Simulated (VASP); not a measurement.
Here is a VASP 6.6.1 calculation.

The input INCAR:

```
SYSTEM = Ti2Ag
  ALGO = Normal
  EDIFF = 1E-6
  ENCUT = 520
  GGA = CA
  ISIF = 2
  ISMEAR = -1
  LASPH = .True.
  LCHARG = .False.
  LREAL = .False.
  LWAVE = .False.
  NBANDS = 24
  NELM = 100
  PREC = Accurate
  SIGMA = 0.05
```

Contents of KPOINTS:

```
k-points
0
Gamma
  17 17 17
  0 0 0
```

Contents of POSCAR:

```
Ti2Ag
1.0
   -1.4228987748      1.4228987748      5.9285455163
    1.4228987748     -1.4228987748      5.9285455163
    1.4228987748      1.4228987748     -5.9285455163
Ti Ag
2 1
Direct
    0.3284867562      0.3284867562      0.0000000000
    0.6715132438      0.6715132438      0.0000000000
    0.0000000000      0.0000000000      0.0000000000
```

Potentials or basis: VASP PAW LDA potentials, release 64 (Ti_sv, Ag).

The run is started by

```bash
$ cat potpaw_LDA.64/Ti_sv/POTCAR potpaw_LDA.64/Ag/POTCAR > POTCAR
$ mpirun -np 1 vasp_std > vasp.out
```

(1) What does it give for the band gap on the k mesh?

(2) What does it give for the pressure?

(3) Estimate the largest force.

## Answers

(1) zero (an odd number of electrons rules out a gap without spin polarisation).

(2) 0.1 GPa.

(3) 0.016 eV/Å.

Run time: the LDA single point behind this (3 atoms in its input) needed 39 min of wall time on one MPI rank of virtual AMD Turin. The host was shared with other jobs.
